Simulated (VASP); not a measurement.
# TaAl2F in VASP: a series of runs

Runs on TaAl2F. Level: PBE. Tasks: single point.

Everything below comes from runs of VASP 6.6.1. Logs are shortened: lines on timing, memory, paths and dates and some standing lists are left out, and cuts for length are marked.

## (1) The cell of the first run

The structure is trigonal, space group R-3m (No. 166). The conventional cell has a = 3.022 Å, b = 3.022 Å, c = 23.998 Å, α = 90.00°, β = 90.00°, γ = 120.00°. Within 3.6 Å of Ta (site symmetry -3m) lie 6 Al at 2.76 Å and 6 Ta at 3.02 Å. Al (site symmetry 3m) has 1 F at 1.86 Å within 2.5 Å. Within 2.5 Å of F (site symmetry -3m) lie 2 Al at 1.86 Å.

The cell was generated, and may not be a known phase.

## (2) Single point, PBE

File INCAR:

```
SYSTEM = TaAl2F
PREC = Accurate
ENCUT = 600
EDIFF = 1E-6
ISMEAR = 0
SIGMA = 0.1
LREAL = .False.
LASPH = .True.
NELM = 120
ALGO = Normal
ISIF = 2
LWAVE = .False.
LCHARG = .False.
GGA = PE
NBANDS = 20
GGA_COMPAT = .False.
```

File KPOINTS:

```
regular mesh
0
Gamma
  6 6 6
  0 0 0
```

File POSCAR:

```
TaAl2F
1.0
    1.5110421750      0.8724006065      7.9991807599
   -1.5110421750      0.8724006065      7.9991807599
    0.0000000000     -1.7448012129      7.9991807599
Ta Al F
1 2 1
Direct
    0.0000000000      0.0000000000      0.0000000000
    0.4223691510      0.4223691510      0.4223691510
    0.5776308490      0.5776308490      0.5776308490
    0.5000000000      0.5000000000      0.5000000000
```

Potentials or basis: VASP PAW PBE potentials, release 64 (Ta_pv, Al, F).

Run with:

```console
$ cat potpaw_PBE.64/Ta_pv/POTCAR potpaw_PBE.64/Al/POTCAR potpaw_PBE.64/F/POTCAR > POTCAR
$ mpirun -np 1 vasp_std > vasp.out
```

OUTCAR:

```text
SYSTEM = TaAl2F
   PREC = Accurate
   ENCUT = 600
   EDIFF = 1E-6
   ISMEAR = 0
   LREAL = .False.
   LASPH = .True.
   NELM = 120
   ISIF = 2
   GGA = PE

 ion  position               nearest neighbor table
   1  0.000  0.000  0.000-   3 2.76   2 2.76   3 2.76   3 2.76   2 2.76   2 2.76
   2  0.422  0.422  0.422-   4 1.86   1 2.76   1 2.76   1 2.76
   3  0.578  0.578  0.578-   4 1.86   1 2.76   1 2.76   1 2.76
   4  0.500  0.500  0.500-   2 1.86   3 1.86

  LATTYP: Found a trigonal (rhomboedric) cell.
 ALAT       =     8.1872598653
 COS(alpha) =     0.9318750781

  Lattice vectors:

 A1 = (   1.5110421750,   0.8724006065,   7.9991807599)
 A2 = (  -1.5110421750,   0.8724006065,   7.9991807599)
 A3 = (   0.0000000000,  -1.7448012129,   7.9991807599)

Analysis of symmetry for initial positions (statically):
=====================================================================
 Subroutine PRICEL returns:
 Original cell was already a primitive cell.

 Routine SETGRP: Setting up the symmetry group for a
 trigonal (rhombohedral) supercell.

 Subroutine GETGRP returns: Found 12 space group operations
 (whereof 12 operations were pure point group operations)
 out of a pool of 12 trial point group operations.

The static configuration has the point symmetry D_3d.

Analysis of symmetry for dynamics (positions and initial velocities):
=====================================================================
 Subroutine PRICEL returns:
 Original cell was already a primitive cell.

 Routine SETGRP: Setting up the symmetry group for a
 trigonal (rhombohedral) supercell.

 Subroutine GETGRP returns: Found 12 space group operations
 (whereof 12 operations were pure point group operations)
 out of a pool of 12 trial point group operations.

The dynamic configuration has the point symmetry D_3d.

 Subroutine INISYM returns: Found 12 space group operations
 (whereof 12 operations are pure point group operations),
 and found     1 'primitive' translations

----------------------------------------------------------------------------------------

                                     Primitive cell

  volume of cell :      63.2688

  direct lattice vectors                    reciprocal lattice vectors
     1.511042175  0.872400606  7.999180760     0.330897448  0.191043731  0.041670934
    -1.511042175  0.872400606  7.999180760    -0.330897448  0.191043731  0.041670934
     0.000000000 -1.744801213  7.999180760     0.000000000 -0.382087462  0.041670934

  length of vectors
[... 87 lines left out ...]
   LREAL  =      F    real-space projection
   EDIFFG = 0.1E-04   stopping-criterion for IOM
   NSW    =      0    number of steps for IOM
   IBRION =     -1    ionic relax: 0-MD 1-quasi-New 2-CG
   NFREE  =      0    steps in history (QN), initial steepest desc. (CG)
   ISIF   =      2    stress and relaxation
   ISYM   =      2    0-nonsym 1-usesym 2-fastsym
   POTIM  = 0.5000    time-step for ionic-motion
   TEBEG  =    0.0;   TEEND  =   0.0 temperature during run
   PSTRESS=    0.0 pullay stress
   NELECT =      24.0000    total number of electrons
   NUPDOWN=      -1.0000    fix difference up-down
   EMIN   =  10.00;   EMAX   =-10.00  energy-range for DOS
   EFERMI =   0.00;   METHOD = LEGACY
   ISMEAR =     0;   SIGMA  =   0.10  broadening in eV -4-tet -1-fermi 0-gaus
   EFERMI_NEDOS =   21; number of points for ismear=-14 and -15
   IALGO  =     38    algorithm
   IMIX   =      4    mixing-type and parameters
     AMIX     =   0.40;   BMIX     =  1.00
     AMIX_MAG =   1.60;   BMIX_MAG =  1.00
  volume/ion in A,a.u.               =      15.82       106.74
  Fermi-wavevector in a.u.,A,eV,Ry     =   1.185083  2.239482 19.108321  1.404422
  Thomas-Fermi vector in A             =   2.321284
   LORBIT       =      0    0 simple, 1 ext, 2 COOP (PROOUT), +10 PAW based schemes
   GGA     = PE    functional components
   LHFCALC =     F    Hartree Fock is set to
   AEXX    =    0.0000 exact exchange contribution
   IVDW    =     0    specifies the selected vdW correction
   LEPSILON=     F    determine dielectric tensor
   LRPA    =     F    only Hartree local field effects (RPA)
 non-spin polarized calculation
 Gauss-broadening in eV      SIGMA  =   0.10
  energy-cutoff  :      600.00
  volume of cell :       63.27
 maximum number of plane-waves:      2136
 NGX is ok and might be reduce to    70
   NGX = 33   NGY = 33   NGZ = 33

 number of electron      23.9999999 magnetization

 Free energy of the ion-electron system (eV)
  ---------------------------------------------------
  ext. energy  EPLUGINS =         0.00000000
  ---------------------------------------------------
  free energy    TOTEN  =       -25.07936526 eV

  energy without entropy =      -25.06018337  energy(sigma->0) =      -25.06977432

 E-fermi :   6.2447     XC(G=0): -10.5595

 val. band max:        6.2392377236   @ k =   0.5000   0.3333   0.0000
 cond. band min:       6.2515784180   @ k =  -0.1667   0.3333   0.1667
 fundamental gap:      0.0123406945
 Fermi energy:         6.2446591055

 k-point     1 :       0.0000    0.0000    0.0000
  band No.  band energies     occupation
      1     -28.2330      2.00000
      2     -27.6199      2.00000
      3     -27.6199      2.00000
      4     -20.2437      2.00000
      5      -4.3669      2.00000
      6      -2.8237      2.00000
[... 541 lines left out ...]
     19      12.9237      0.00000
     20      13.0350      0.00000

 [... further k-points ...]

------------------------ aborting loop because EDIFF is reached ----------------------------------------

  FORCE on cell =-STRESS in cart. coord.  units (eV):
  Direction    XX          YY          ZZ          XY          YZ          ZX
  --------------------------------------------------------------------------------------
  -------------------------------------------------------------------------------------
  Total        0.2062233      0.2062233     -0.4975241      0.0000000     -0.0000000      0.0000000
  in kB        5.2222668      5.2222668    -12.5989802      0.0000000     -0.0000000      0.0000000
  external PRESSURE =      -0.7181489 kB  Pullay stress =       0.0000000 kB

 VOLUME and BASIS-vectors are now :
 -----------------------------------------------------------------------------
  energy-cutoff  :      600.00
  volume of cell :       63.27
      direct lattice vectors                 reciprocal lattice vectors
     1.511042175  0.872400606  7.999180760     0.330897448  0.191043731  0.041670934
    -1.511042175  0.872400606  7.999180760    -0.330897448  0.191043731  0.041670934
     0.000000000 -1.744801213  7.999180760     0.000000000 -0.382087462  0.041670934

 POSITION                                       TOTAL-FORCE (eV/Angst)
 -----------------------------------------------------------------------------------
      0.00000      0.00000      0.00000         0.000000     -0.000000      0.000000
      0.00000      0.00000     10.13582         0.000000     -0.000000     -0.082304
      0.00000      0.00000     13.86172         0.000000      0.000000      0.082304
      0.00000      0.00000     11.99877         0.000000      0.000000     -0.000000
 -----------------------------------------------------------------------------------
    total drift:                                0.000000     -0.000000      0.000000

  FREE ENERGIE OF THE ION-ELECTRON SYSTEM (eV)
  ---------------------------------------------------
  free  energy   TOTEN  =       -25.0793652575 eV

  energy  without entropy=      -25.0601833740  energy(sigma->0) =      -25.06977432
```

OSZICAR:

```text
N       E                     dE             d eps       ncg     rms          rms(c)
DAV:   1     0.153233320875E+03    0.15323E+03   -0.13008E+04  1280   0.123E+03
DAV:   2    -0.194817488618E+02   -0.17272E+03   -0.16808E+03  1576   0.302E+02
DAV:   3    -0.264668598591E+02   -0.69851E+01   -0.69360E+01  1608   0.567E+01
DAV:   4    -0.265344666954E+02   -0.67607E-01   -0.67513E-01  1524   0.606E+00
DAV:   5    -0.265356385396E+02   -0.11718E-02   -0.11718E-02  1548   0.804E-01    0.143E+01
DAV:   6    -0.253599297792E+02    0.11757E+01   -0.25555E+00  1392   0.110E+01    0.658E+00
DAV:   7    -0.250928881202E+02    0.26704E+00   -0.64219E-01  1440   0.490E+00    0.147E+00
DAV:   8    -0.250798466002E+02    0.13042E-01   -0.89347E-02  1548   0.173E+00    0.461E-01
DAV:   9    -0.250791838243E+02    0.66278E-03   -0.54439E-03  1520   0.417E-01    0.288E-01
DAV:  10    -0.250793700633E+02   -0.18624E-03   -0.18418E-03  1376   0.308E-01    0.565E-02
DAV:  11    -0.250793605095E+02    0.95538E-05   -0.29716E-04  1512   0.127E-01    0.351E-02
DAV:  12    -0.250793650322E+02   -0.45228E-05   -0.38097E-05  1424   0.415E-02    0.572E-03
DAV:  13    -0.250793652575E+02   -0.22528E-06   -0.81819E-07  1060   0.613E-03
   1 F= -.25079365E+02 E0= -.25069774E+02  d E =-.191819E-01
```

stdout:

```text
POSCAR found type information on POSCAR TaAlF
 POSCAR found :  3 types and       4 ions
 scaLAPACK will be used
 LDA part: xc-table for (Slater+PW92), standard interpolation
 POSCAR, INCAR and KPOINTS ok, starting setup
 FFT: planning ... GRIDC
 FFT: planning ... GRID_SOFT
 FFT: planning ... GRID
 WAVECAR not read
 entering main loop
```

It took 6.7 min on 1 thread of Intel Xeon (Emerald Rapids), shared host; peak memory 0.71 GiB.

Results:

* Free energy: -25.0794 eV
* Pressure: -0.1 GPa
* Largest force: 0.082 eV/Å
* Band gap on the k mesh: zero (bands 12 and 13 overlap by 1.18 eV)

Forces in eV/Å, atoms in the order of the input:
```
Ta   0.000  0.000  0.000
Al   0.000  0.000 -0.082
Al   0.000  0.000  0.082
F    0.000  0.000  0.000
```

Stress tensor (GPa, compression positive):
```
 0.52  0.00  0.00
 0.00  0.52  0.00
 0.00  0.00 -1.26
```

Caveat: the k points lie up to 0.40 Å⁻¹ apart, too coarse for converged energies and pressures of a metal; spin-orbit coupling is left out, which moves the levels of the heavy elements.

## (3) Single point, PBE

File INCAR:

```
SYSTEM = TaAl2F
PREC = Accurate ; ENCUT = 600
EDIFF = 1E-6 ; ISMEAR = 0
SIGMA = 0.2 ; LREAL = .FALSE.
LASPH = .TRUE. ; NELM = 120
ALGO = Normal ; ISIF = 2
LWAVE = .FALSE. ; LCHARG = .TRUE.
GGA = PE ; LELF = .TRUE.
LVHAR = .TRUE. ; NBANDS = 20
GGA_COMPAT = .FALSE.
```

File KPOINTS:

```
Automatic mesh
0
G
  7 7 3
  0 0 0
```

File POSCAR:

```
TaAl2F
1.0
    2.6091286610     -1.5126683596     -0.1930696296
    2.6091286610      1.5126683596     -0.1930696296
   -1.1421150446      0.0000000000      8.1055621313
Ta Al F
1 2 1
Direct
    0.5000000000      0.5000000000      0.0000000000
    0.9222238544      0.9222238544      0.2671074530
    0.0777761456      0.0777761456      0.7328925470
    0.0000000000      0.0000000000      0.5000000000
```

Potentials or basis: VASP PAW PBE potentials, release 64 (Ta_pv, Al, F).

Run with:

```console
$ cat potpaw_PBE.64/Ta_pv/POTCAR potpaw_PBE.64/Al/POTCAR potpaw_PBE.64/F/POTCAR > POTCAR
$ mpirun -np 1 vasp_std > vasp.out
```

Wall time 35 s (1 thread of Intel Xeon 8481C, shared host); peak memory 0.23 GiB.

The run converged. Its results:

- Free energy: -25.1189 eV
- Pressure: -0.1 GPa
- Largest force: 0.012 eV/Å
- Band gap on the k mesh: zero (bands 12 and 13 overlap by 1.19 eV)

Forces in eV/Å, atoms in the order of the input:
```
Ta   0.000  0.000  0.000
Al   0.001  0.000  0.012
Al  -0.001  0.000 -0.012
F    0.000  0.000  0.000
```

Stress tensor (GPa, compression positive):
```
-0.14  0.00 -0.03
 0.00 -0.20  0.00
-0.03  0.00 -0.09
```

Levels at points of the mesh, in eV from the Fermi level:
```tsv
k point	band 8	band 9	band 10	band 11	band 12	band 13	band 14	band 15	band 16	band 17
(0.00, 0.00, 0.00)	-6.63	-6.16	-4.56	0.04	0.45	0.48	2.14	2.63	2.64	7.69
```

Caveat: spin-orbit coupling is left out, which moves the levels of the heavy elements.

The gap in the log of VASP goes by the Fermi energy; the results here count the filled bands.